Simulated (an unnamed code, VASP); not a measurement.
## NaH in VASP and in the unnamed code

```
CELL_PARAMETERS angstrom
0.01584 2.59692 2.59692
2.59692 0.01584 2.59692
2.61276 2.61276 0.00000
ATOMIC_POSITIONS crystal
Na 0.00118 0.00118 0.99882
H 0.24882 0.24882 0.25118
```

Change from the starting cell: shear_xy strain +1.2%.

Alike in both runs: task single point; functional PBE; k mesh 8 × 8 × 8; occupations fermi-dirac, width 0.02 eV; no spin polarisation.

|  | VASP | unnamed code |
| --- | --- | --- |
| version | VASP 6.6.1 | unnamed code |
| potentials or method | VASP PAW PBE potentials, release 64 (Na_pv, H) | plane waves, PAW |
| plane-wave cutoff (eV) | 520 | 420 |
| valence electrons in the cell | 8 | 10 |

|  | VASP | unnamed code | unnamed code less VASP |
| --- | --- | --- | --- |
| gap on the k mesh at the Fermi level (eV) | 3.58 | 3.58 | +0.002 |
| pressure (GPa) | 0.2 | 0.2 | +0.02 |
| traceless stress, the component that is largest in VASP (GPa) | -0.16 | -0.16 | +0.001 |

VASP's potentials hold 8 valence electrons a cell and the unnamed code's 10, so a difference there can come from the potentials and not from the codes.

How long it took:

- unnamed code: 2 s of wall time on 4 threads (processor not recorded), started by `dft run input.yaml --threads 4 --pin off --max-ram 3686MiB --backend cpu --events-out ev --progress --plain --runs-dir out`.

Each run was timed once on a shared host, so it is rough. A run may also have computed things that aren't shown. The unnamed code was a development build. These times show the scale of the cost.
